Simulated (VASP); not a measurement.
# Al48CN47 (a cell with a defect) in VASP: single point with PBE-based screened hybrid with 33 % exact exchange

Aim: the single point of Al48CN47 (a cell with a defect) with PBE-based screened hybrid with 33 % exact exchange.

Everything below comes from runs of VASP 6.6.1. Logs are shortened: lines on timing, memory, paths and dates and some standing lists are left out, and cuts for length are marked.

### Step 1. The cell of the first run

The cell holds a defect, 96 atoms: a = 9.339 Å, b = 10.784 Å, c = 9.962 Å, α = 90.00°, β = 90.00°, γ = 90.00°.

### Step 2. Single point, PBE-based screened hybrid with 33 % exact exchange, collinear spin

The input, POSCAR:

```
Al48CN47
1.0
    9.3390000000      0.0000000000      0.0000000000
    0.0000000000     10.7837483300      0.0000000000
    0.0000000000      0.0000000000      9.9620000000
C Al N
1 48 47
Direct
    0.0000000000     -0.0001738518      0.1936909939
    0.0000000000      0.1777382406      0.2541526361
    0.1669533936      0.9164869647      0.2504626532
    0.8330466064      0.9164869647      0.2504626532
    0.0000000000      0.0000584211      0.0016527334
    0.0000000000      0.0000756814      0.4926931960
    0.0000000000      0.6684003500      0.2492596510
    0.3320562301      0.1657662966      0.2490615572
    0.6679437699      0.1657662966      0.2490615572
    0.3322997113     -0.0007078216      0.0002538267
    0.6677002887     -0.0007078216      0.0002538267
    0.1655215999      0.2496199908      0.0003242764
    0.1667935833      0.7512343068      0.0002631969
    0.8344784001      0.2496199908      0.0003242764
    0.8332064167      0.7512343068      0.0002631969
    0.3337387955     -0.0001379579      0.5001533619
    0.6662612045     -0.0001379579      0.5001533619
    0.1669375777      0.2507184266      0.5000060987
    0.1671676633      0.7495933811      0.5000824489
    0.8330624223      0.2507184266      0.5000060987
    0.8328323367      0.7495933811      0.5000824489
    0.0000000000      0.1662571365      0.7473401108
    0.1662028487      0.9168570741      0.7473897072
    0.8337971513      0.9168570741      0.7473897072
    0.3340839123      0.6660098583      0.2501694652
    0.6659160877      0.6660098583      0.2501694652
    0.1669784259      0.4177730373      0.2500093718
    0.5000000000      0.9164507023      0.2499817522
    0.8330215741      0.4177730373      0.2500093718
    0.0000000000      0.6666873987      0.7504594527
    0.3332669486      0.1665484706      0.7504821548
    0.6667330514      0.1665484706      0.7504821548
    0.0000000000      0.5005264356      0.0005021034
    0.5000000000      0.2493993525      0.0007920854
    0.5000000000      0.7501756302      0.0002440663
    0.0000000000      0.5004925363      0.4998426861
    0.5000000000      0.2493472851      0.4996389231
    0.5000000000      0.7502012389      0.5002199205
    0.3333139542      0.6667219943      0.7504361823
    0.6666860458      0.6667219943      0.7504361823
    0.1666853355      0.4165789567      0.7503797051
    0.5000000000      0.9169502942      0.7504640616
    0.8333146645      0.4165789567      0.7503797051
    0.5000000000      0.4155644344      0.2501142349
    0.3333751588      0.5000014039      0.0004084232
    0.6666248412      0.5000014039      0.0004084232
    0.3337078261      0.4999607809      0.5004004825
    0.6662921739      0.4999607809      0.5004004825
    0.5000000000      0.4162931475      0.7503943278
    0.0000000000      0.1704477431      0.4438676037
    0.0000000000      0.1683624133      0.9370424899
    0.1697567712      0.9152330152      0.4438693201
    0.1678277640      0.9163063520      0.9370264857
    0.8302432288      0.9152330152      0.4438693201
    0.8321722360      0.9163063520      0.9370264857
    0.3359398833     -0.0010506131      0.1910108238
    0.6640601167     -0.0010506131      0.1910108238
    0.1678659269      0.2529675165      0.1911450175
    0.1691309112      0.7473222246      0.1911183475
    0.8321340731      0.2529675165      0.1911450175
    0.8308690888      0.7473222246      0.1911183475
    0.0000000000      0.6671498286      0.4409668491
    0.0000000000      0.6672066769      0.9414279107
    0.3332193727      0.1669038120      0.4408704274
    0.3332186616      0.1669429254      0.9415301040
    0.6667806273      0.1669038120      0.4408704274
    0.6667813384      0.1669429254      0.9415301040
    0.0000000000     -0.0002416572      0.6870495627
    0.3340875985      0.6662515151      0.4415802750
    0.3336174369      0.6666689655      0.9411795788
    0.6659124015      0.6662515151      0.4415802750
    0.6663825631      0.6666689655      0.9411795788
    0.1670581745      0.4179738961      0.4414764738
    0.1666827532      0.4174245964      0.9412367716
    0.5000000000      0.9166156366      0.4414768735
    0.5000000000      0.9167768080      0.9410223067
    0.8329418255      0.4179738961      0.4414764738
    0.8333172468      0.4174245964      0.9412367716
    0.0000000000      0.5006528388      0.1915273142
    0.5000000000      0.2491478986      0.1915683296
    0.5000000000      0.7492436884      0.1913592160
    0.3341421364      0.0002568195      0.6909922830
    0.6658578636      0.0002568195      0.6909922830
    0.1677267200      0.2503471272      0.6909219943
    0.1667350887      0.7485902215      0.6909412630
    0.8322732800      0.2503471272      0.6909219943
    0.8332649113      0.7485902215      0.6909412630
    0.3344405966      0.4995187601      0.1913755700
    0.6655594034      0.4995187601      0.1913755700
    0.5000000000      0.4164545456      0.4415604708
    0.5000000000      0.4165576917      0.9413961772
    0.0000000000      0.4996293459      0.6912376455
    0.5000000000      0.2496767322      0.6911995296
    0.5000000000      0.7497795500      0.6913790991
    0.3336467508      0.4996540250      0.6915522645
    0.6663532492      0.4996540250      0.6915522645
```

The input, INCAR.step1:

```
SYSTEM = Al48CN47
ALGO = Normal
EDIFF = 1E-5
ENCUT = 520
GGA = PE
GGA_COMPAT = .FALSE.
ISIF = 2
ISMEAR = 0
ISPIN = 2
LASPH = .TRUE.
LORBIT = 11
LREAL = Auto
LUSENCCL = .FALSE.
LWAVE = .TRUE.
MAGMOM = 1 0 0 0 0 0 0 0 0 0 0 0 0 0 0 0 0 0 0 0 0 0 0 0 0 0 0 0 0 0 0 0 0 0 0 0 0 0 0 0 0 0 0 0 0 0 0 0 0 0 0 0 0 0 0 0 0 0 0 0 0 0 0 0 0 0 0 0 0 0 0 0 0 0 0 0 0 0 0 0 0 0 0 0 0 0 0 0 0 0 0 0 0 0 0 0
NBANDS = 250
NELM = 200
NUPDOWN = 1.0
PREC = Accurate
SIGMA = 0.01
```

The input, INCAR.step2:

```
SYSTEM = Al48CN47
AEXX = 0.33
ALGO = Normal
EDIFF = 1E-6
ENCUT = 520
GGA = PE
GGA_COMPAT = .FALSE.
HFSCREEN = 0.2079
ISIF = 2
ISMEAR = 0
ISPIN = 2
ISTART = 1
LASPH = .TRUE.
LCHARG = .TRUE.
LELF = .TRUE.
LHFCALC = .TRUE.
LORBIT = 11
LREAL = Auto
LUSENCCL = .FALSE.
LVHAR = .TRUE.
LWAVE = .FALSE.
MAGMOM = 1 0 0 0 0 0 0 0 0 0 0 0 0 0 0 0 0 0 0 0 0 0 0 0 0 0 0 0 0 0 0 0 0 0 0 0 0 0 0 0 0 0 0 0 0 0 0 0 0 0 0 0 0 0 0 0 0 0 0 0 0 0 0 0 0 0 0 0 0 0 0 0 0 0 0 0 0 0 0 0 0 0 0 0 0 0 0 0 0 0 0 0 0 0 0 0
NBANDS = 250
NELM = 200
NUPDOWN = 1.0
PREC = Accurate
PRECFOCK = Fast
SIGMA = 0.01
```

The input, KPOINTS:

```
k-points
0
G
  1 1 1
  0 0 0
```

Potentials or basis: VASP PAW PBE potentials, release 64 (C, Al, N).

Command:

```
$ cat potpaw_PBE.64/C/POTCAR potpaw_PBE.64/Al/POTCAR potpaw_PBE.64/N/POTCAR > POTCAR
$ cp INCAR.step1 INCAR
$ mpirun -np 1 vasp_gam > vasp.out
$ cp INCAR.step2 INCAR
$ mpirun -np 1 vasp_gam > vasp.out
```

OUTCAR:

```text
SYSTEM = Al48CN47
   AEXX = 0.33
   EDIFF = 1E-6
   ENCUT = 520
   GGA = PE
   HFSCREEN = 0.2079
   ISIF = 2
   ISMEAR = 0
   ISPIN = 2
   ISTART = 1
   LASPH = .TRUE.
   LHFCALC = .TRUE.
   LORBIT = 11
   LREAL = Auto
   NELM = 200
   NUPDOWN = 1.0
   PREC = Accurate
   PRECFOCK = Fast

 ion  position               nearest neighbor table
   1  0.000  1.000  0.194-   3 1.89   4 1.89   5 1.91   2 2.01
   2  0.000  0.178  0.254-  58 1.87  60 1.87  50 1.89   1 2.01  20 3.01  18 3.01  29 3.02  27 3.02
                             6 3.05  14 3.06  12 3.06   9 3.10   8 3.10   5 3.16   4 3.22   3 3.22
   3  0.167  0.916  0.250-   1 1.89  56 1.91  59 1.92  52 1.93   6 3.01   5 3.06  13 3.06  10 3.07
                            16 3.07  19 3.07   7 3.10   8 3.10  28 3.11   4 3.12  25 3.12   2 3.22
   4  0.833  0.916  0.250-   1 1.89  57 1.91  61 1.92  54 1.93   6 3.01   5 3.06  15 3.06  11 3.07
                            17 3.07  21 3.07   7 3.10   9 3.10  28 3.11   3 3.12  26 3.12   2 3.22
   5  0.000  0.000  0.002-   1 1.91  53 1.92  55 1.92  51 1.93   4 3.06   3 3.06  15 3.10  13 3.10
                            24 3.10  23 3.10  22 3.10  10 3.10  11 3.10  14 3.10  12 3.10   2 3.16
   6  0.000  0.000  0.493-  52 1.89  54 1.89  50 1.90  68 1.94   3 3.01   4 3.01   2 3.05  22 3.11
                            23 3.11  24 3.11  17 3.12  16 3.12  21 3.12  19 3.12  18 3.12  20 3.12
   7  0.000  0.668  0.249-  59 1.89  61 1.89  79 1.90  62 1.91  13 3.06  15 3.06  33 3.07  21 3.07
                            19 3.07  36 3.08   3 3.10   4 3.10  25 3.12  26 3.12  27 3.12  29 3.12
   8  0.332  0.166  0.249-  58 1.89  56 1.89  80 1.90  64 1.91  10 3.06  12 3.06  34 3.06  16 3.08
                            18 3.08  37 3.08   3 3.10   2 3.10  28 3.11  44 3.12  27 3.12   9 3.14
   9  0.668  0.166  0.249-  60 1.89  57 1.89  80 1.90  66 1.91  11 3.06  14 3.06  34 3.06  17 3.08
                            20 3.08  37 3.08   4 3.10   2 3.10  28 3.11  44 3.12  29 3.12   8 3.14
[... 125 lines left out ...]
  95  0.334  0.500  0.692-  49 1.89  41 1.89  39 1.89  47 1.90
  96  0.666  0.500  0.692-  49 1.89  43 1.89  40 1.89  48 1.90

  LATTYP: Found a simple orthorhombic cell.
 ALAT       =     9.3390000000
 B/A-ratio  =     1.0667094978
 C/A-ratio  =     1.1547005386

  Lattice vectors:

 A1 = (  -9.3390000000,   0.0000000000,   0.0000000000)
 A2 = (   0.0000000000,   0.0000000000,   9.9620000000)
 A3 = (   0.0000000000,  10.7837483300,   0.0000000000)

Analysis of symmetry for initial positions (statically):
=====================================================================
 Subroutine PRICEL returns:
 Original cell was already a primitive cell.

 Routine SETGRP: Setting up the symmetry group for a
 simple orthorhombic supercell.

 Subroutine GETGRP returns: Found  2 space group operations
 (whereof  2 operations were pure point group operations)
 out of a pool of  8 trial point group operations.

The static configuration has the point symmetry C_1h.

Analysis of symmetry for dynamics (positions and initial velocities):
=====================================================================
 Subroutine PRICEL returns:
 Original cell was already a primitive cell.

 Routine SETGRP: Setting up the symmetry group for a
 simple orthorhombic supercell.

 Subroutine GETGRP returns: Found  2 space group operations
 (whereof  2 operations were pure point group operations)
 out of a pool of  8 trial point group operations.
[... 281 lines left out ...]
 spin polarized calculation
 Gauss-broadening in eV      SIGMA  =   0.01
  energy-cutoff  :      520.00
  volume of cell :     1003.27
 maximum number of plane-waves:     13534
 NGX is ok and might be reduce to    70
  NGX = 36; NGY = 42; NGZ = 40

 number of electron     382.9999979 magnetization       1.0000001

 Free energy of the ion-electron system (eV)
  ---------------------------------------------------
  ext. energy  EPLUGINS =         0.00000000
  ---------------------------------------------------
  free energy    TOTEN  =      -871.63259750 eV

  energy without entropy =     -871.63259750  energy(sigma->0) =     -871.63259750

 E-fermi :   5.0870     XC(G=0):  -8.3811

 val. band max:        5.0351997378   @ k =   0.0000   0.0000   0.0000
 cond. band min:       6.6655416746   @ k =   0.0000   0.0000   0.0000
 fundamental gap:      1.6303419368
 Fermi energy:         5.0869766334

 spin component 1

 k-point     1 :       0.0000    0.0000    0.0000
  band No.  band energies     occupation
      1     -12.2229      1.00000
      2     -11.4740      1.00000
      3     -11.3854      1.00000
      4     -11.2958      1.00000
      5     -11.2125      1.00000
      6     -11.1877      1.00000
[... 195 lines left out ...]
    202      12.6157      0.00000
    203      12.6459      0.00000
 Fermi energy:         5.0869766334

 spin component 2

 k-point     1 :       0.0000    0.0000    0.0000
  band No.  band energies     occupation
      1     -12.2059      1.00000
      2     -11.4460      1.00000
      3     -11.3710      1.00000
      4     -11.2726      1.00000
      5     -11.2061      1.00000
      6     -11.1731      1.00000
[... 195 lines left out ...]
    202      12.6208      0.00000
    203      12.6521      0.00000
 [bands above 203 left out]

------------------------ aborting loop because EDIFF is reached ----------------------------------------

  FORCE on cell =-STRESS in cart. coord.  units (eV):
  Direction    XX          YY          ZZ          XY          YZ          ZX
  --------------------------------------------------------------------------------------
  -------------------------------------------------------------------------------------
  Total       -7.9420493    -20.6484216    -20.3041496      0.0000000     -2.4516075      0.0000000
  in kB      -12.6831318    -32.9746949    -32.4249063      0.0000000     -3.9151181      0.0000000
  external PRESSURE =     -26.0275777 kB  Pullay stress =       0.0000000 kB

 VOLUME and BASIS-vectors are now :
 -----------------------------------------------------------------------------
  energy-cutoff  :      520.00
  volume of cell :     1003.27
      direct lattice vectors                 reciprocal lattice vectors
     9.339000000  0.000000000  0.000000000     0.107077846  0.000000000  0.000000000
     0.000000000 10.783748330  0.000000000     0.000000000  0.092732134  0.000000000
     0.000000000  0.000000000  9.962000000     0.000000000  0.000000000  0.100381450

 POSITION                                       TOTAL-FORCE (eV/Angst)
 -----------------------------------------------------------------------------------
      0.00000     10.78187      1.92955        -0.000000      0.283567      1.042223
      0.00000      1.91668      2.53187        -0.000000      0.097475     -0.897054
      1.55918      9.88316      2.49511         1.535244     -0.901156      0.427132
      7.77982      9.88316      2.49511        -1.535244     -0.901156      0.427132
      0.00000      0.00063      0.01646        -0.000000      0.834599     -2.199972
      0.00000      0.00082      4.90821        -0.000000     -0.316202      0.940680
[... 88 lines left out ...]
      3.11593      5.38814      6.88924        -0.055299     -0.007671     -0.011862
      6.22307      5.38814      6.88924         0.055299     -0.007671     -0.011862
 -----------------------------------------------------------------------------------
    total drift:                               -0.000003     -0.028739      0.183980

  FREE ENERGIE OF THE ION-ELECTRON SYSTEM (eV)
  ---------------------------------------------------
  free  energy   TOTEN  =      -871.6325975018 eV

  energy  without entropy=     -871.6325975018  energy(sigma->0) =     -871.63259750

 total charge

# of ion       s       p       d       tot
------------------------------------------
    1        0.882   1.645   0.000   2.527
    2        0.455   0.461   0.000   0.916
    3        0.458   0.479   0.000   0.937
    4        0.458   0.479   0.000   0.937
    5        0.451   0.444   0.000   0.896
    6        0.436   0.450   0.000   0.886
[... 88 lines left out ...]
   95        1.220   2.658   0.000   3.879
   96        1.220   2.658   0.000   3.879
--------------------------------------------------
tot         79.547 148.765   0.000 228.313

 magnetization (x)

# of ion       s       p       d       tot
------------------------------------------
    1        0.012   0.301   0.000   0.313
    2        0.002   0.020   0.000   0.022
    3       -0.004  -0.005   0.000  -0.008
    4       -0.004  -0.005   0.000  -0.008
    5        0.008   0.034   0.000   0.042
    6        0.000  -0.001   0.000  -0.001
[... 88 lines left out ...]
   95       -0.000   0.000   0.000   0.000
   96       -0.000   0.000   0.000   0.000
--------------------------------------------------
tot          0.023   0.576   0.000   0.599
```

Wall time 56 min (1 × NVIDIA H100 80GB with 1 thread of AMD EPYC 7R13 (Zen 3), shared host); peak memory 1.9 GiB.

Results:

| Item | Value |
| --- | --- |
| Free energy | -871.6326 eV |
| Pressure | -2.6 GPa |
| Largest force | 2.353 eV/Å |
| Net moment | 1.00 μB per cell |
| Site moments | C +0.31; Al +0.02, -0.01, +0.04, -0.00, +0.00 (each value once); N +0.06, +0.01, +0.02, +0.04, -0.00, +0.00 (each value once) μB |
| Valence electrons inside the program's atomic spheres | C 2.53; Al 0.92, 0.94, 0.90, 0.89, 0.91 (each value once); N 3.89, 3.87, 3.88 (each value once) |

Forces in eV/Å, atoms in the order of the input:
```
C    0.000  0.284  1.042
Al   0.000  0.097 -0.897
Al   1.535 -0.901  0.427
Al  -1.535 -0.901  0.427
Al   0.000  0.835 -2.200
Al   0.000 -0.316  0.941
Al   0.000 -0.288  0.124
Al   0.371  0.068  0.099
Al  -0.371  0.068  0.099
Al   0.388  0.150 -0.087
Al  -0.388  0.150 -0.087
Al   0.181  0.233 -0.305
Al   0.148 -0.479 -0.145
Al  -0.181  0.233 -0.305
Al  -0.148 -0.479 -0.145
Al   0.248  0.104  0.079
Al  -0.248  0.104  0.079
Al   0.590  0.307  0.285
Al   0.031 -0.317  0.076
Al  -0.590  0.307  0.285
Al  -0.031 -0.317  0.076
Al   0.000  0.081 -0.017
Al   0.029 -0.051 -0.308
Al  -0.029 -0.051 -0.308
Al   0.181 -0.105  0.092
Al  -0.181 -0.105  0.092
Al   0.190  0.445  0.057
Al   0.000 -0.194  0.093
Al  -0.190  0.445  0.057
Al   0.000 -0.114 -0.046
Al   0.094  0.068 -0.034
Al  -0.094  0.068 -0.034
Al   0.000 -0.020 -0.081
Al   0.000  0.127 -0.052
Al   0.000 -0.099 -0.030
Al   0.000  0.058  0.098
Al   0.000  0.150  0.082
Al   0.000 -0.096  0.058
Al   0.084 -0.094 -0.020
Al  -0.084 -0.094 -0.020
Al   0.041  0.126 -0.007
Al   0.000 -0.119 -0.035
Al  -0.041  0.126 -0.007
Al   0.000  0.075  0.060
Al   0.060 -0.006 -0.053
Al  -0.060 -0.006 -0.053
Al   0.092  0.015  0.075
Al  -0.092  0.015  0.075
Al   0.000  0.049 -0.004
N    0.000 -0.667 -0.692
N    0.000 -0.413  0.488
N   -0.494  0.388 -0.490
N   -0.492  0.209  0.831
N    0.494  0.388 -0.490
N    0.492  0.209  0.831
N   -0.466  0.046 -0.020
N    0.466  0.046 -0.020
N   -0.187 -0.242  0.090
N   -0.346  0.499 -0.076
N    0.187 -0.242  0.090
N    0.346  0.499 -0.076
N    0.000  0.138 -0.081
N    0.000  0.192  0.093
N   -0.214 -0.091 -0.102
N   -0.154 -0.103  0.112
N    0.214 -0.091 -0.102
N    0.154 -0.103  0.112
N    0.000  0.056 -0.039
N   -0.100  0.100 -0.062
N   -0.096  0.129  0.058
N    0.100  0.100 -0.062
N    0.096  0.129  0.058
N   -0.143 -0.217 -0.107
N   -0.058 -0.123  0.095
N    0.000  0.084 -0.059
N    0.000  0.061  0.064
N    0.143 -0.217 -0.107
N    0.058 -0.123  0.095
N    0.000 -0.098  0.019
N    0.000 -0.104 -0.003
N    0.000  0.097 -0.007
N   -0.170 -0.076  0.053
N    0.170 -0.076  0.053
N   -0.210 -0.145 -0.097
N   -0.029  0.233  0.045
N    0.210 -0.145 -0.097
N    0.029  0.233  0.045
N   -0.130 -0.030  0.003
N    0.130 -0.030  0.003
N    0.000 -0.056 -0.049
N    0.000 -0.044  0.043
N    0.000 -0.001 -0.015
N    0.000 -0.096 -0.009
N    0.000  0.078 -0.001
N   -0.055 -0.008 -0.012
N    0.055 -0.008 -0.012
```

Caveat: the k points lie up to 0.67 Å⁻¹ apart; the PAW data sets were made with another functional, which shifts forces and pressure a little; the total moment is fixed, so each spin has its own Fermi level.
